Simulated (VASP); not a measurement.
# HfSiO4 in VASP: a series of runs

HfSiO4 is run at these levels: PBE; tasks: relaxation of cell and atoms, single point.

Program: VASP 6.6.1. These are calculated values, not measurements. Logs are shortened: lines on timing, memory, paths and dates and some standing lists are left out, and cuts for length are marked.

### Step 1. The cell of the first run

Symmetry: I4_1/amd, No. 141, tetragonal system. Conventional cell: a = 6.646 Å, b = 6.646 Å, c = 6.014 Å, α = 90.00°, β = 90.00°, γ = 90.00°. Within 2.8 Å of Hf (site symmetry -4m2) lie 8 O at 2.14 to 2.28 Å. Si (site symmetry -4m2) has 4 O at 1.64 Å within 2.2 Å. O (site symmetry m) has 1 Si at 1.64 Å and 2 Hf at 2.14 to 2.28 Å within 2.3 Å.

### Step 2. Relaxation of cell and atoms, PBE

INCAR reads:

```
SYSTEM = HfSiO4
PREC = Accurate
ENCUT = 600
EDIFF = 1E-7
ISMEAR = 0
SIGMA = 0.01
LREAL = .FALSE.
LASPH = .TRUE.
NELM = 100
ALGO = Normal
ISIF = 3
LWAVE = .FALSE.
LCHARG = .FALSE.
GGA = PE
IBRION = 2
NSW = 80
EDIFFG = -0.001
```

KPOINTS reads:

```
Automatic mesh
0
G
  6 6 6
  0 0 0
```

POSCAR reads:

```
HfSiO4
1.0
   -3.3228000747      3.3228000747      3.0071038838
    3.3228000747     -3.3228000747      3.0071038838
    3.3228000747      3.3228000747     -3.0071038838
Hf Si O
2 2 8
Direct
    0.7500000000      0.2500000000      0.5000000000
    0.0000000000      0.0000000000      0.0000000000
    0.2500000000      0.7500000000      0.5000000000
    0.5000000000      0.5000000000      0.0000000000
    0.1347400148      0.3189254326      0.8158145823
    0.0689254326      0.7531108503      0.6841854177
    0.5031108503      0.3189254326      0.1841854177
    0.0689254326      0.3847400148      0.3158145823
    0.6152599852      0.9310745674      0.6841854177
    0.6810745674      0.8652599852      0.1841854177
    0.2468891497      0.9310745674      0.3158145823
    0.6810745674      0.4968891497      0.8158145823
```

Potentials or basis: VASP PAW PBE potentials, release 64 (Hf_pv, Si, O).

Started as:

```
> cat potpaw_PBE.64/Hf_pv/POTCAR potpaw_PBE.64/Si/POTCAR potpaw_PBE.64/O/POTCAR > POTCAR
> mpirun -np 1 vasp_std > vasp.out
```

OUTCAR:

```text
SYSTEM = HfSiO4
   PREC = Accurate
   ENCUT = 600
   EDIFF = 1E-7
   ISMEAR = 0
   LREAL = .FALSE.
   LASPH = .TRUE.
   NELM = 100
   ISIF = 3
   GGA = PE
   IBRION = 2
   NSW = 80
   EDIFFG = -0.001

 ion  position               nearest neighbor table
   1  0.750  0.250  0.500-   5 2.14  10 2.14   7 2.14  12 2.14   8 2.28   9 2.28   6 2.28  11 2.28
                             3 3.01   3 3.01   2 3.65   2 3.65   2 3.65   2 3.65
   2  0.000  0.000  0.000-   8 2.14   9 2.14   6 2.14  11 2.14  10 2.28   5 2.28   7 2.28  12 2.28
                             4 3.01   4 3.01   1 3.65   1 3.65   1 3.65   1 3.65
   3  0.250  0.750  0.500-   6 1.64  11 1.64   9 1.64   8 1.64   1 3.01   1 3.01
   4  0.500  0.500  0.000-   7 1.64  12 1.64  10 1.64   5 1.64   2 3.01   2 3.01
   5  0.135  0.319  0.816-   4 1.64   1 2.14   2 2.28
   6  0.069  0.753  0.684-   3 1.64   2 2.14   1 2.28
   7  0.503  0.319  0.184-   4 1.64   1 2.14   2 2.28
   8  0.069  0.385  0.316-   3 1.64   2 2.14   1 2.28
   9  0.615  0.931  0.684-   3 1.64   2 2.14   1 2.28
  10  0.681  0.865  0.184-   4 1.64   1 2.14   2 2.28
  11  0.247  0.931  0.316-   3 1.64   2 2.14   1 2.28
  12  0.681  0.497  0.816-   4 1.64   1 2.14   2 2.28

  LATTYP: Found a body centered tetragonal cell.
 ALAT       =     6.6456001494
 C/A-ratio  =     0.9049909162

  Lattice vectors:

 A1 = (  -3.3228000747,   3.3228000747,   3.0071038838)
 A2 = (   3.3228000747,  -3.3228000747,   3.0071038838)
 A3 = (   3.3228000747,   3.3228000747,  -3.0071038838)

Analysis of symmetry for initial positions (statically):
=====================================================================
 Subroutine PRICEL returns:
 Original cell was already a primitive cell.

 Routine SETGRP: Setting up the symmetry group for a
 body centered tetragonal supercell.

 Subroutine GETGRP returns: Found 16 space group operations
 (whereof  8 operations were pure point group operations)
 out of a pool of 16 trial point group operations.

The static configuration has the point symmetry D_2d.
 The point group associated with its full space group is D_4h.

Analysis of symmetry for dynamics (positions and initial velocities):
=====================================================================
 Subroutine PRICEL returns:
 Original cell was already a primitive cell.

 Routine SETGRP: Setting up the symmetry group for a
 body centered tetragonal supercell.

 Subroutine GETGRP returns: Found 16 space group operations
 (whereof  8 operations were pure point group operations)
 out of a pool of 16 trial point group operations.

The dynamic configuration has the point symmetry D_2d.
 The point group associated with its full space group is D_4h.

 Subroutine INISYM returns: Found 16 space group operations
 (whereof  8 operations are pure point group operations),
 and found     1 'primitive' translations

----------------------------------------------------------------------------------------

                                     Primitive cell

  volume of cell :     132.8057

  direct lattice vectors                    reciprocal lattice vectors
    -3.322800075  3.322800075  3.007103884     0.000000000  0.150475499  0.166272939
     3.322800075 -3.322800075  3.007103884     0.150475499  0.000000000  0.166272939
     3.322800075  3.322800075 -3.007103884     0.150475499  0.150475499  0.000000000

  length of vectors
     5.578949224  5.578949224  5.578949224     0.224253352  0.224253352  0.212804492

  position of ions in fractional coordinates (direct lattice)
     0.750000000  0.250000000  0.500000000
     0.000000000  0.000000000  0.000000000
     0.250000000  0.750000000  0.500000000
     0.500000000  0.500000000  0.000000000
     0.134740015  0.318925433  0.815814582
     0.068925433  0.753110850  0.684185418
     0.503110850  0.318925433  0.184185418
     0.068925433  0.384740015  0.315814582
     0.615259985  0.931074567  0.684185418
     0.681074567  0.865259985  0.184185418
     0.246889150  0.931074567  0.315814582
     0.681074567  0.496889150  0.815814582

  ion indices of the primitive-cell ions
   primitive index   ion index
                 1           1
                 2           2
                 3           3
                 4           4
                 5           5
                 6           6
                 7           7
                 8           8
                 9           9
                10          10
                11          11
                12          12

----------------------------------------------------------------------------------------

 KPOINTS: Automatic mesh

Automatic generation of k-mesh.
 Grid dimensions read from file:
 generate k-points for:    6    6    6

 Generating k-lattice:

  Cartesian coordinates                     Fractional coordinates (reciprocal lattice)
     0.000000000  0.025079250  0.027712156     0.166666667  0.000000000  0.000000000
     0.025079250  0.000000000  0.027712156     0.000000000  0.166666667  0.000000000
     0.025079250  0.025079250  0.000000000     0.000000000  0.000000000  0.166666667

  Length of vectors
     0.037375559  0.037375559  0.035467415

  Shift w.r.t. Gamma in fractional coordinates (k-lattice)
     0.000000000  0.000000000  0.000000000

 Subroutine IBZKPT returns following result:
 ===========================================

 Found     30 irreducible k-points:

 Following reciprocal coordinates:
            Coordinates               Weight
  0.000000  0.000000  0.000000      1.000000
  0.166667  0.000000 -0.000000      8.000000
  0.333333  0.000000 -0.000000      8.000000
  0.500000  0.000000  0.000000      4.000000
  0.166667  0.166667 -0.000000      8.000000
  0.333333  0.166667 -0.000000     16.000000
[... 16 lines left out ...]
 -0.333333 -0.333333  0.166667      8.000000
 -0.166667 -0.333333  0.166667      8.000000
 [... further k-points ...]
   k-points           NKPTS =     30   k-points in BZ     NKDIM =     30   number of bands    NBANDS=     45
   number of dos      NEDOS =    301   number of ions     NIONS =     12
   total plane-waves  NPLWV = 110592
   dimension x,y,z NGX =    48 NGY =   48 NGZ =   48
   dimension x,y,z NGXF=    96 NGYF=   96 NGZF=   96
   ions per type =               2   2   8
   NGX,Y,Z   is equivalent  to a cutoff of  14.30, 14.30, 14.30 a.u.
   NGXF,Y,Z  is equivalent  to a cutoff of  28.61, 28.61, 28.61 a.u.
 SYSTEM =  HfSiO4
   PREC   = accura    normal or accurate (medium, high low for compatibility)
   ISTART =      0    job   : 0-new  1-cont  2-samecut
   ICHARG =      2    charge: 1-file 2-atom 10-const
   ISPIN  =      1    spin polarized calculation?
   LNONCOLLINEAR =      F non collinear calculations
   LSORBIT =      F    spin-orbit coupling
   LASPH  =      T    aspherical Exc in radial PAW
   ENCUT  =  600.0 eV  44.10 Ry    6.64 a.u.  11.14 11.14 11.14*2*pi/ulx,y,z
   NELM   =    100;   NELMIN=  2; NELMDL= -5     # of ELM steps
   EDIFF  = 0.1E-06   stopping-criterion for ELM
   LREAL  =      F    real-space projection
   EDIFFG = -.1E-02   stopping-criterion for IOM
   NSW    =     80    number of steps for IOM
   IBRION =      2    ionic relax: 0-MD 1-quasi-New 2-CG
   NFREE  =      1    steps in history (QN), initial steepest desc. (CG)
   ISIF   =      3    stress and relaxation
   ISYM   =      2    0-nonsym 1-usesym 2-fastsym
   POTIM  = 0.5000    time-step for ionic-motion
   TEBEG  =    0.0;   TEEND  =   0.0 temperature during run
   PSTRESS=    0.0 pullay stress
   NELECT =      76.0000    total number of electrons
   NUPDOWN=      -1.0000    fix difference up-down
   EMIN   =  10.00;   EMAX   =-10.00  energy-range for DOS
   EFERMI =   0.00;   METHOD = LEGACY
   ISMEAR =     0;   SIGMA  =   0.01  broadening in eV -4-tet -1-fermi 0-gaus
   EFERMI_NEDOS =   21; number of points for ismear=-14 and -15
   IALGO  =     38    algorithm
   IMIX   =      4    mixing-type and parameters
     AMIX     =   0.40;   BMIX     =  1.00
     AMIX_MAG =   1.60;   BMIX_MAG =  1.00
  volume/ion in A,a.u.               =      11.07        74.68
  Fermi-wavevector in a.u.,A,eV,Ry     =   1.359170  2.568459 25.134625  1.847343
  Thomas-Fermi vector in A             =   2.485941
   LORBIT       =      0    0 simple, 1 ext, 2 COOP (PROOUT), +10 PAW based schemes
   GGA     = PE    functional components
   LHFCALC =     F    Hartree Fock is set to
   AEXX    =    0.0000 exact exchange contribution
   IVDW    =     0    specifies the selected vdW correction
   LEPSILON=     F    determine dielectric tensor
   LRPA    =     F    only Hartree local field effects (RPA)
 conjugate gradient relaxation of ions
 non-spin polarized calculation
 Gauss-broadening in eV      SIGMA  =   0.01
  energy-cutoff  :      600.00
  volume of cell :      132.81
 maximum number of plane-waves:      4460
 NGX is ok and might be reduce to    48
   NGX = 23   NGY = 23   NGZ = 23

--------------------------------------- Ionic step        1  -------------------------------------------

 number of electron      76.0000007 magnetization

 Free energy of the ion-electron system (eV)
  ---------------------------------------------------
  ext. energy  EPLUGINS =         0.00000000
  ---------------------------------------------------
  free energy    TOTEN  =      -108.68403612 eV

  energy without entropy =     -108.68403612  energy(sigma->0) =     -108.68403612

------------------------ aborting loop because EDIFF is reached ----------------------------------------

  FORCE on cell =-STRESS in cart. coord.  units (eV):
  Direction    XX          YY          ZZ          XY          YZ          ZX
  --------------------------------------------------------------------------------------
  -------------------------------------------------------------------------------------
  Total       -1.6412400     -1.6412400     -1.3755645      0.0000000      0.0000000      0.0000000
  in kB      -19.8000295    -19.8000295    -16.5949018      0.0000000      0.0000000      0.0000000
  external PRESSURE =     -18.7316536 kB  Pullay stress =       0.0000000 kB
[... 119 lines left out ...]
  FREE ENERGIE OF THE ION-ELECTRON SYSTEM (eV)
  ---------------------------------------------------
  free  energy   TOTEN  =      -108.6955337960 eV

  energy  without entropy=     -108.6955337960  energy(sigma->0) =     -108.69553380

[... ionic steps 4 to 9 ...]

--------------------------------------- Ionic step       10  -------------------------------------------

 number of electron      76.0000008 magnetization

------------------------ aborting loop because EDIFF is reached ----------------------------------------

  FORCE on cell =-STRESS in cart. coord.  units (eV):
  Direction    XX          YY          ZZ          XY          YZ          ZX
  --------------------------------------------------------------------------------------
  -------------------------------------------------------------------------------------
  Total       -0.0009326     -0.0009326      0.0068860      0.0000000     -0.0000000      0.0000000
  in kB       -0.0113645     -0.0113645      0.0839141      0.0000000     -0.0000000      0.0000000
  external PRESSURE =       0.0203950 kB  Pullay stress =       0.0000000 kB
[... 77 lines left out ...]
  energy  without entropy=     -108.6958240310  energy(sigma->0) =     -108.69582403

--------------------------------------- Ionic step       12  -------------------------------------------

 number of electron      76.0000008 magnetization

 Free energy of the ion-electron system (eV)
  ---------------------------------------------------
  ext. energy  EPLUGINS =         0.00000000
  ---------------------------------------------------
  free energy    TOTEN  =      -108.69582499 eV

  energy without entropy =     -108.69582499  energy(sigma->0) =     -108.69582499

 E-fermi :   3.2175     XC(G=0): -10.9921

 val. band max:        3.1361451301   @ k =   0.0000   0.0000   0.0000
 cond. band min:       8.4808918844   @ k =   0.3333   0.3333   0.1667
 fundamental gap:      5.3447467544
 Fermi energy:         3.2174533524

 k-point     1 :       0.0000    0.0000    0.0000
  band No.  band energies     occupation
      1     -26.2526      2.00000
      2     -26.2526      2.00000
      3     -26.1867      2.00000
      4     -26.1768      2.00000
      5     -26.0879      2.00000
      6     -26.0879      2.00000
[... 1141 lines left out ...]
     44      10.2252      0.00000
     45      10.9022      0.00000

 [... further k-points ...]

------------------------ aborting loop because EDIFF is reached ----------------------------------------

  FORCE on cell =-STRESS in cart. coord.  units (eV):
  Direction    XX          YY          ZZ          XY          YZ          ZX
  --------------------------------------------------------------------------------------
  -------------------------------------------------------------------------------------
  Total       -0.0029784     -0.0029784     -0.0063701      0.0000000      0.0000000      0.0000000
  in kB       -0.0362945     -0.0362945     -0.0776265      0.0000000      0.0000000      0.0000000
  external PRESSURE =      -0.0500719 kB  Pullay stress =       0.0000000 kB
[... 27 lines left out ...]
  FREE ENERGIE OF THE ION-ELECTRON SYSTEM (eV)
  ---------------------------------------------------
  free  energy   TOTEN  =      -108.6958249928 eV

  energy  without entropy=     -108.6958249928  energy(sigma->0) =     -108.69582499

 reached required accuracy - stopping structural energy minimisation
```

It took 13 min on 1 thread of Intel Xeon 6975P-C (Granite Rapids), shared host; peak memory 0.45 GiB.

Results:

```
Free energy                           : -108.6958 eV
Relaxed volume                        : 10.96 Å³/atom
Relaxed cell                          : a = 5.560 Å, b = 5.560 Å, c = 5.560 Å, α = 106.95°, β = 106.95°, γ = 114.64°
Space group after relaxing (to 0.1 Å) : I4_1/amd (No. 141)
Energy gained by relaxing             : 1.0 meV/atom
Ionic steps                           : 12
Pressure after relaxing               : 0.0 GPa
Band gap on the k mesh                : 5.34 eV (least direct gap 5.68 eV)
```

Step by step:
```csv
step,energy change (eV),largest force (eV/Å),pressure (GPa),volume (Å³)
1,0.0000,0.1821,-1.87,132.81
2,-0.0031,0.1280,1.86,130.33
3,-0.0115,0.0187,0.10,131.46
4,-0.0116,0.0372,-0.16,131.55
5,-0.0117,0.0176,-0.06,131.52
6,-0.0118,0.0092,0.01,131.48
7,-0.0118,0.0045,-0.01,131.48
8,-0.0118,0.0042,-0.01,131.49
9,-0.0118,0.0040,-0.01,131.49
10,-0.0118,0.0025,0.00,131.48
11,-0.0118,0.0020,0.01,131.46
12,-0.0118,0.0006,-0.01,131.48
```

Final structure:
```cif
data_structure
_symmetry_space_group_name_H-M 'P 1'
_symmetry_Int_Tables_number 1
_cell_length_a 5.5597
_cell_length_b 5.5597
_cell_length_c 5.5597
_cell_angle_alpha 106.951
_cell_angle_beta 106.951
_cell_angle_gamma 114.639
_cell_volume 131.48
loop_
_atom_site_label
_atom_site_type_symbol
_atom_site_fract_x
_atom_site_fract_y
_atom_site_fract_z
_atom_site_occupancy
Hf1 Hf 0.75000 0.25000 0.50000 1
Hf2 Hf 0.00000 0.00000 0.00000 1
Si1 Si 0.25000 0.75000 0.50000 1
Si2 Si 0.50000 0.50000 0.00000 1
O1 O 0.13363 0.31839 0.81524 1
O2 O 0.06839 0.75314 0.68476 1
O3 O 0.50314 0.31839 0.18476 1
O4 O 0.06839 0.38363 0.31524 1
O5 O 0.61637 0.93161 0.68476 1
O6 O 0.68161 0.86637 0.18476 1
O7 O 0.24686 0.93161 0.31524 1
O8 O 0.68161 0.49686 0.81524 1
```

Caveat: spin-orbit coupling is left out, which moves the levels of the heavy elements.

[end of part 1 of 2]
